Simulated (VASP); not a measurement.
# ZrB2 (P6/mmm) in VASP: a series of runs

ZrB2 is run at these levels: r2SCAN+rVV10, r2SCAN; tasks: single point.

Program: VASP 6.6.1. These are calculated values, not measurements. Logs are shortened: lines on timing, memory, paths and dates and some standing lists are left out, and cuts for length are marked.

## (1) The cell of the first run

It takes space group P6/mmm (No. 191, hexagonal). Conventional cell: a = 3.146 Å, b = 3.146 Å, c = 3.512 Å, α = 90.00°, β = 90.00°, γ = 120.00°. Within 3.3 Å of Zr (site symmetry 6/mmm) lie 12 B at 2.53 Å and 6 Zr at 3.15 Å. Within 2.4 Å of B (site symmetry -6m2) lie 3 B at 1.82 Å.

## (2) Single point, r2SCAN+rVV10 (10.04 Å³/atom)

Contents of POSCAR:

```
ZrB2
1.0
    3.1464725308      0.0000000000      0.0000000000
   -1.5732362654      2.7249251440      0.0000000000
    0.0000000000      0.0000000000      3.5117599308
Zr B
1 2
Direct
    0.0000000000      0.0000000000      0.0000000000
    0.3333333333      0.6666666667      0.5000000000
    0.6666666667      0.3333333333      0.5000000000
```

Contents of INCAR.step1:

```
SYSTEM = ZrB2
ALGO = Normal
EDIFF = 1E-4
ENCUT = 520
GGA = PE
ISMEAR = 0
LASPH = .TRUE.
LCHARG = .FALSE.
LREAL = .FALSE.
LWAVE = .TRUE.
NBANDS = 16
NELM = 100
PREC = Accurate
SIGMA = 0.05
```

Contents of INCAR.step2:

```
SYSTEM = ZrB2
ALGO = Normal
BPARAM = 11.95
CPARAM = 0.0093
EDIFF = 1E-6
ENCUT = 520
ISIF = 2
ISMEAR = 0
ISTART = 1
IVDW_NL = 2
LASPH = .TRUE.
LCHARG = .FALSE.
LMIXTAU = .TRUE.
LREAL = .FALSE.
LUSE_VDW = .TRUE.
LWAVE = .FALSE.
METAGGA = R2SCAN
NBANDS = 16
NELM = 100
PREC = Accurate
SIGMA = 0.05
```

Contents of KPOINTS:

```
k-points
0
G
  8 8 8
  0 0 0
```

Potentials or basis: VASP PAW PBE potentials, release 64 (Zr_sv, B).

Run with:

```bash
$ cat potpaw_PBE.64/Zr_sv/POTCAR potpaw_PBE.64/B/POTCAR > POTCAR
$ cp INCAR.step1 INCAR
$ mpirun -np 1 vasp_std > vasp.out
$ cp INCAR.step2 INCAR
$ mpirun -np 1 vasp_std > vasp.out
```

OUTCAR:

```text
SYSTEM = ZrB2
   BPARAM = 11.95
   EDIFF = 1E-6
   ENCUT = 520
   ISIF = 2
   ISMEAR = 0
   ISTART = 1
   IVDW_NL = 2
   LASPH = .TRUE.
   LREAL = .FALSE.
   METAGGA = R2SCAN
   NELM = 100
   PREC = Accurate

 ion  position               nearest neighbor table
   1  0.000  0.000  0.000-   2 2.53   3 2.53   2 2.53   3 2.53   3 2.53   3 2.53   2 2.53   2 2.53
                             3 2.53   3 2.53   2 2.53   2 2.53
   2  0.333  0.667  0.500-   3 1.82   3 1.82   3 1.82   1 2.53   1 2.53   1 2.53   1 2.53   1 2.53
                             1 2.53
   3  0.667  0.333  0.500-   2 1.82   2 1.82   2 1.82   1 2.53   1 2.53   1 2.53   1 2.53   1 2.53
                             1 2.53

  LATTYP: Found a hexagonal cell.
 ALAT       =     3.1464725308
 C/A-ratio  =     1.1160942600

  Lattice vectors:

 A1 = (   3.1464725308,   0.0000000000,   0.0000000000)
 A2 = (  -1.5732362654,   2.7249251440,   0.0000000000)
 A3 = (   0.0000000000,   0.0000000000,   3.5117599308)

Analysis of symmetry for initial positions (statically):
=====================================================================
 Subroutine PRICEL returns:
 Original cell was already a primitive cell.

 Routine SETGRP: Setting up the symmetry group for a
 hexagonal supercell.

 Subroutine GETGRP returns: Found 24 space group operations
 (whereof 24 operations were pure point group operations)
 out of a pool of 24 trial point group operations.

The static configuration has the point symmetry D_6h.

Analysis of symmetry for dynamics (positions and initial velocities):
=====================================================================
 Subroutine PRICEL returns:
 Original cell was already a primitive cell.

 Routine SETGRP: Setting up the symmetry group for a
 hexagonal supercell.

 Subroutine GETGRP returns: Found 24 space group operations
 (whereof 24 operations were pure point group operations)
 out of a pool of 24 trial point group operations.

The dynamic configuration has the point symmetry D_6h.

 Subroutine INISYM returns: Found 24 space group operations
 (whereof 24 operations are pure point group operations),
 and found     1 'primitive' translations

----------------------------------------------------------------------------------------

                                     Primitive cell

  volume of cell :      30.1095

  direct lattice vectors                    reciprocal lattice vectors
     3.146472531  0.000000000  0.000000000     0.317816218  0.183491279  0.000000000
    -1.573236265  2.724925144  0.000000000     0.000000000  0.366982558  0.000000000
     0.000000000  0.000000000  3.511759931     0.000000000  0.000000000  0.284757506

  length of vectors
     3.146472531  3.146472531  3.511759931     0.366982558  0.366982558  0.284757506

  position of ions in fractional coordinates (direct lattice)
     0.000000000  0.000000000  0.000000000
     0.333333333  0.666666667  0.500000000
     0.666666667  0.333333333  0.500000000

  ion indices of the primitive-cell ions
   primitive index   ion index
                 1           1
                 2           2
                 3           3

----------------------------------------------------------------------------------------

 KPOINTS: k-points

Automatic generation of k-mesh.
 Grid dimensions read from file:
 generate k-points for:    8    8    8

 Generating k-lattice:

  Cartesian coordinates                     Fractional coordinates (reciprocal lattice)
     0.039727027  0.022936410  0.000000000     0.125000000  0.000000000  0.000000000
     0.000000000  0.045872820  0.000000000     0.000000000  0.125000000  0.000000000
     0.000000000  0.000000000  0.035594688     0.000000000  0.000000000  0.125000000

  Length of vectors
     0.045872820  0.045872820  0.035594688

  Shift w.r.t. Gamma in fractional coordinates (k-lattice)
     0.000000000  0.000000000  0.000000000

 Subroutine IBZKPT returns following result:
 ===========================================

 Found     50 irreducible k-points:

 Following reciprocal coordinates:
            Coordinates               Weight
  0.000000  0.000000  0.000000      1.000000
  0.125000  0.000000  0.000000      6.000000
  0.250000  0.000000  0.000000      6.000000
  0.375000 -0.000000  0.000000      6.000000
  0.500000  0.000000  0.000000      3.000000
  0.125000  0.125000  0.000000      6.000000
[... 16 lines left out ...]
  0.250000  0.000000  0.250000     12.000000
  0.375000 -0.000000  0.250000     12.000000
 [... further k-points ...]
   k-points           NKPTS =     50   k-points in BZ     NKDIM =     50   number of bands    NBANDS=     16
   number of dos      NEDOS =    301   number of ions     NIONS =      3
   total plane-waves  NPLWV =  16128
   dimension x,y,z NGX =    24 NGY =   24 NGZ =   28
   dimension x,y,z NGXF=    48 NGYF=   48 NGZF=   56
   ions per type =               1   2
   NGX,Y,Z   is equivalent  to a cutoff of  12.68, 12.68, 13.26 a.u.
   NGXF,Y,Z  is equivalent  to a cutoff of  25.36, 25.36, 26.51 a.u.
 SYSTEM =  ZrB2
   PREC   = accura    normal or accurate (medium, high low for compatibility)
   ISTART =      1    job   : 0-new  1-cont  2-samecut
   ICHARG =      0    charge: 1-file 2-atom 10-const
   ISPIN  =      1    spin polarized calculation?
   LNONCOLLINEAR =      F non collinear calculations
   LSORBIT =      F    spin-orbit coupling
   LASPH  =      T    aspherical Exc in radial PAW
   ENCUT  =  520.0 eV  38.22 Ry    6.18 a.u.   5.85  5.85  6.53*2*pi/ulx,y,z
   NELM   =    100;   NELMIN=  2; NELMDL=  0     # of ELM steps
   EDIFF  = 0.1E-05   stopping-criterion for ELM
   LREAL  =      F    real-space projection
   EDIFFG = 0.1E-04   stopping-criterion for IOM
   NSW    =      0    number of steps for IOM
   IBRION =     -1    ionic relax: 0-MD 1-quasi-New 2-CG
   NFREE  =      0    steps in history (QN), initial steepest desc. (CG)
   ISIF   =      2    stress and relaxation
   ISYM   =      2    0-nonsym 1-usesym 2-fastsym
   POTIM  = 0.5000    time-step for ionic-motion
   TEBEG  =    0.0;   TEEND  =   0.0 temperature during run
   PSTRESS=    0.0 pullay stress
   NELECT =      18.0000    total number of electrons
   NUPDOWN=      -1.0000    fix difference up-down
   EMIN   =  10.00;   EMAX   =-10.00  energy-range for DOS
   EFERMI =   0.00;   METHOD = LEGACY
   ISMEAR =     0;   SIGMA  =   0.05  broadening in eV -4-tet -1-fermi 0-gaus
   EFERMI_NEDOS =   21; number of points for ismear=-14 and -15
   IALGO  =     38    algorithm
   IMIX   =      4    mixing-type and parameters
     AMIX     =   0.40;   BMIX     =  1.00
     AMIX_MAG =   1.60;   BMIX_MAG =  1.00
  volume/ion in A,a.u.               =      10.04        67.73
  Fermi-wavevector in a.u.,A,eV,Ry     =   1.379107  2.606134 25.877403  1.901935
  Thomas-Fermi vector in A             =   2.504107
   LORBIT       =      0    0 simple, 1 ext, 2 COOP (PROOUT), +10 PAW based schemes
   METAGGA = R2SCAN    functional components
   LHFCALC =     F    Hartree Fock is set to
   AEXX    =    0.0000 exact exchange contribution
   IVDW_NL    =     2    kernel type
   BPARAM     =11.9500
   IVDW    =     0    specifies the selected vdW correction
   LEPSILON=     F    determine dielectric tensor
   LRPA    =     F    only Hartree local field effects (RPA)
 non-spin polarized calculation
 Gauss-broadening in eV      SIGMA  =   0.05
  energy-cutoff  :      520.00
  volume of cell :       30.11
 maximum number of plane-waves:       828
 NGX is ok and might be reduce to    24
   NGX = 11   NGY = 11   NGZ = 13

 number of electron      18.0000000 magnetization

 Free energy of the ion-electron system (eV)
  ---------------------------------------------------
  ext. energy  EPLUGINS =         0.00000000
  ---------------------------------------------------
  free energy    TOTEN  =       -40.42436568 eV

  energy without entropy =      -40.42371659  energy(sigma->0) =      -40.42404114

 E-fermi :  10.8333     XC(G=0): -13.5009

 val. band max:       10.7142035722   @ k =   0.1250   0.0000   0.3750
 cond. band min:      10.8407395741   @ k =   0.1250   0.1250   0.2500
 fundamental gap:      0.1265360018
 Fermi energy:        10.8333338198

 k-point     1 :       0.0000    0.0000    0.0000
  band No.  band energies     occupation
      1     -39.4339      2.00000
      2     -16.9547      2.00000
      3     -16.3322      2.00000
      4     -16.3322      2.00000
      5      -2.8784      2.00000
      6       8.0504      2.00000
[... 8 lines left out ...]
     15      16.2996      0.00000
     16      16.2996      0.00000

 k-point     2 :       0.1250    0.0000    0.0000
  band No.  band energies     occupation
      1     -39.4140      2.00000
      2     -16.9254      2.00000
      3     -16.5000      2.00000
      4     -16.3679      2.00000
      5      -2.5428      2.00000
      6       7.1116      2.00000
[... 8 lines left out ...]
     15      17.3568      0.00000
     16      18.1216      0.00000

 k-point     3 :       0.2500    0.0000    0.0000
  band No.  band energies     occupation
      1     -39.3656      2.00000
      2     -16.8872      2.00000
      3     -16.8540      2.00000
      4     -16.4531      2.00000
      5      -1.6168      2.00000
      6       5.2569      2.00000
[... 8 lines left out ...]
     15      18.5758      0.00000
     16      20.2932      0.00000

 k-point     4 :       0.3750   -0.0000    0.0000
  band No.  band energies     occupation
      1     -39.3167      2.00000
      2     -17.2522      2.00000
      3     -16.7814      2.00000
      4     -16.5367      2.00000
      5      -0.2592      2.00000
      6       3.2983      2.00000
[... 8 lines left out ...]
     15      20.4425      0.00000
     16      20.9302      0.00000
[... 324 lines left out ...]
 k-point    22 :       0.1250    0.0000    0.2500
  band No.  band energies     occupation
      1     -39.4028      2.00000
      2     -17.1333      2.00000
      3     -16.4803      2.00000
      4     -16.3520      2.00000
      5      -1.7225      2.00000
      6       5.4838      2.00000
[... 8 lines left out ...]
     15      18.5430      0.00000
     16      19.8977      0.00000

 k-point    23 :       0.2500    0.0000    0.2500
  band No.  band energies     occupation
      1     -39.3548      2.00000
      2     -17.0477      2.00000
      3     -16.8558      2.00000
      4     -16.4346      2.00000
      5      -1.0409      2.00000
      6       5.0229      2.00000
[... 8 lines left out ...]
     15      19.5488      0.00000
     16      21.0769      0.00000

 k-point    24 :       0.3750   -0.0000    0.2500
  band No.  band energies     occupation
      1     -39.3062      2.00000
      2     -17.2169      2.00000
      3     -16.9547      2.00000
      4     -16.5156      2.00000
      5      -0.0696      2.00000
      6       3.2096      2.00000
[... 8 lines left out ...]
     15      19.6722      0.00000
     16      23.2095      0.00000

 [... further k-points ...]

------------------------ aborting loop because EDIFF is reached ----------------------------------------

  FORCE on cell =-STRESS in cart. coord.  units (eV):
  Direction    XX          YY          ZZ          XY          YZ          ZX
  --------------------------------------------------------------------------------------
  -------------------------------------------------------------------------------------
  Total        1.0221162      1.0221162      1.0215665      0.0000000      0.0000000      0.0000000
  in kB       54.3885551     54.3885551     54.3593020      0.0000000      0.0000000      0.0000000
  external PRESSURE =      54.3788041 kB  Pullay stress =       0.0000000 kB

 VOLUME and BASIS-vectors are now :
 -----------------------------------------------------------------------------
  energy-cutoff  :      520.00
  volume of cell :       30.11
      direct lattice vectors                 reciprocal lattice vectors
     3.146472531  0.000000000  0.000000000     0.317816218  0.183491279  0.000000000
    -1.573236265  2.724925144  0.000000000     0.000000000  0.366982558  0.000000000
     0.000000000  0.000000000  3.511759931     0.000000000  0.000000000  0.284757506

 POSITION                                       TOTAL-FORCE (eV/Angst)
 -----------------------------------------------------------------------------------
      0.00000      0.00000      0.00000        -0.000000      0.000000      0.000000
     -0.00000      1.81662      1.75588         0.000000      0.000000      0.000000
      1.57324      0.90831      1.75588        -0.000000     -0.000000      0.000000
 -----------------------------------------------------------------------------------
    total drift:                               -0.000000      0.000000     -0.000000

  FREE ENERGIE OF THE ION-ELECTRON SYSTEM (eV)
  ---------------------------------------------------
  free  energy   TOTEN  =       -40.4243656785 eV

  energy  without entropy=      -40.4237165929  energy(sigma->0) =      -40.42404114
```

Wall time 43 s (1 thread of Intel Xeon 6975P-C (Granite Rapids), shared host); peak memory 0.24 GiB.

Results:

| Item | Value |
| --- | --- |
| Free energy | -40.4244 eV |
| Pressure | 5.4 GPa |
| Band gap on the k mesh | zero (bands 9 and 10 overlap by 0.67 eV) |

Caveat: the cell stands under pressure; the PAW data sets were made with another functional, which shifts forces and pressure a little.

## (3) Single point, r2SCAN (10.08 Å³/atom)

This run uses another cell than the first one, of 10.08 Å³/atom.

Contents of POSCAR:

```
ZrB2
1.0
    3.1497030915      0.0000000000      0.0000000000
   -1.5748515457      2.7277228916      0.0000000000
    0.0000000000      0.0000000000      3.5184779290
Zr B
1 2
Direct
    0.0000000000      0.0000000000      0.0000000000
    0.3333333333      0.6666666667      0.5000000000
    0.6666666667      0.3333333333      0.5000000000
```

Contents of INCAR.step1:

```
SYSTEM = ZrB2
PREC     = Accurate       ! precision mode
ENCUT    = 520            ! plane-wave cutoff, eV
ISMEAR   = 0              ! smearing method
SIGMA    = 0.05           ! smearing width, eV
LREAL    = .FALSE.        ! projectors in reciprocal space
LASPH    = .TRUE.         ! aspherical terms in the spheres
NELM     = 100            ! most SCF steps
NBANDS   = 16             ! bands
GGA      = PE             ! functional
ALGO     = Normal         ! electronic algorithm
EDIFF    = 1E-4           ! SCF threshold, eV
LWAVE    = .TRUE.         ! write WAVECAR
LCHARG   = .FALSE.        ! write CHGCAR
```

Contents of INCAR.step2:

```
SYSTEM = ZrB2
PREC     = Accurate       ! precision mode
ENCUT    = 520            ! plane-wave cutoff, eV
EDIFF    = 1E-6           ! SCF threshold, eV
ISMEAR   = 0              ! smearing method
SIGMA    = 0.05           ! smearing width, eV
LREAL    = .FALSE.        ! projectors in reciprocal space
LASPH    = .TRUE.         ! aspherical terms in the spheres
NELM     = 100            ! most SCF steps
ALGO     = Normal         ! electronic algorithm
ISIF     = 2              ! what is computed and relaxed
LWAVE    = .FALSE.        ! write WAVECAR
LCHARG   = .FALSE.        ! write CHGCAR
METAGGA  = R2SCAN         ! meta-GGA
LMIXTAU  = .TRUE.       
NBANDS   = 16             ! bands
ISTART   = 1
```

Contents of KPOINTS:

```
Automatic mesh
0
G
  8 8 8
  0 0 0
```

Potentials or basis: VASP PAW PBE potentials, release 64 (Zr_sv, B).

Run with:

```bash
$ cat potpaw_PBE.64/Zr_sv/POTCAR potpaw_PBE.64/B/POTCAR > POTCAR
$ cp INCAR.step1 INCAR
$ mpirun -np 1 vasp_std > vasp.out
$ cp INCAR.step2 INCAR
$ mpirun -np 1 vasp_std > vasp.out
```

OUTCAR:

```text
SYSTEM = ZrB2
   PREC = Accurate
   ENCUT = 520
   EDIFF = 1E-6
   ISMEAR = 0
   LREAL = .FALSE.
   LASPH = .TRUE.
   NELM = 100
   ISIF = 2
   METAGGA = R2SCAN
   ISTART = 1

 ion  position               nearest neighbor table
   1  0.000  0.000  0.000-   2 2.53   3 2.53   2 2.53   3 2.53   2 2.53   2 2.53   3 2.53   3 2.53
                             3 2.53   3 2.53   2 2.53   2 2.53
   2  0.333  0.667  0.500-   3 1.82   3 1.82   3 1.82   1 2.53   1 2.53   1 2.53   1 2.53   1 2.53
                             1 2.53
[... 658 lines left out ...]
  Direction    XX          YY          ZZ          XY          YZ          ZX
  --------------------------------------------------------------------------------------
  -------------------------------------------------------------------------------------
  Total        0.9819844      0.9819844      0.9827519      0.0000000      0.0000000      0.0000000
  in kB       52.0463757     52.0463757     52.0870516      0.0000000      0.0000000      0.0000000
  external PRESSURE =      52.0599343 kB  Pullay stress =       0.0000000 kB

 VOLUME and BASIS-vectors are now :
 -----------------------------------------------------------------------------
  energy-cutoff  :      520.00
  volume of cell :       30.23
      direct lattice vectors                 reciprocal lattice vectors
     3.149703092  0.000000000  0.000000000     0.317490243  0.183303077  0.000000000
    -1.574851546  2.727722892  0.000000000     0.000000000  0.366606155  0.000000000
     0.000000000  0.000000000  3.518477929     0.000000000  0.000000000  0.284213805

 POSITION                                       TOTAL-FORCE (eV/Angst)
 -----------------------------------------------------------------------------------
      0.00000      0.00000      0.00000        -0.000000      0.000000      0.000000
     -0.00000      1.81848      1.75924         0.000000      0.000000      0.000000
      1.57485      0.90924      1.75924        -0.000000     -0.000000      0.000000
 -----------------------------------------------------------------------------------
    total drift:                               -0.000000      0.000000     -0.000000

  FREE ENERGIE OF THE ION-ELECTRON SYSTEM (eV)
  ---------------------------------------------------
  free  energy   TOTEN  =       -40.6234256044 eV

  energy  without entropy=      -40.6227756748  energy(sigma->0) =      -40.62310064
```

OSZICAR.step1:

```text
N       E                     dE             d eps       ncg     rms          rms(c)
DAV:   1     0.996930226802E+02    0.99693E+02   -0.95286E+03  1600   0.111E+03
DAV:   2    -0.236013963596E+02   -0.12329E+03   -0.11888E+03  2096   0.289E+02
DAV:   3    -0.276132454103E+02   -0.40118E+01   -0.39949E+01  2328   0.443E+01
DAV:   4    -0.276826178833E+02   -0.69372E-01   -0.69350E-01  2096   0.532E+00
DAV:   5    -0.276838239424E+02   -0.12061E-02   -0.12060E-02  2288   0.517E-01    0.223E+01
DAV:   6    -0.250106346168E+02    0.26732E+01   -0.59064E+00  2032   0.163E+01    0.905E+00
DAV:   7    -0.249661814353E+02    0.44453E-01   -0.60980E-01  2208   0.493E+00    0.333E+00
DAV:   8    -0.249685889965E+02   -0.24076E-02   -0.89132E-02  1912   0.241E+00    0.413E-01
DAV:   9    -0.249654378047E+02    0.31512E-02   -0.16087E-02  1968   0.947E-01    0.200E-01
DAV:  10    -0.249651873215E+02    0.25048E-03   -0.13588E-03  1944   0.339E-01    0.347E-02
DAV:  11    -0.249651959777E+02   -0.86561E-05   -0.46927E-05  1048   0.680E-02
   1 F= -.24965196E+02 E0= -.24964849E+02  d E =-.694350E-03
```

Wall time 37 s (1 thread of Intel Xeon 6975P-C (Granite Rapids), shared host); peak memory 0.16 GiB.

Results:

```
Free energy            : -40.6234 eV
Pressure               : 5.2 GPa
Band gap on the k mesh : zero (bands 9 and 10 overlap by 0.67 eV)
```

Caveat: the cell stands under pressure; the PAW data sets were made with another functional, which shifts forces and pressure a little.

(Part 1 of 2 ends here.)

The gap in the log of VASP goes by the Fermi energy; the results here count the filled bands.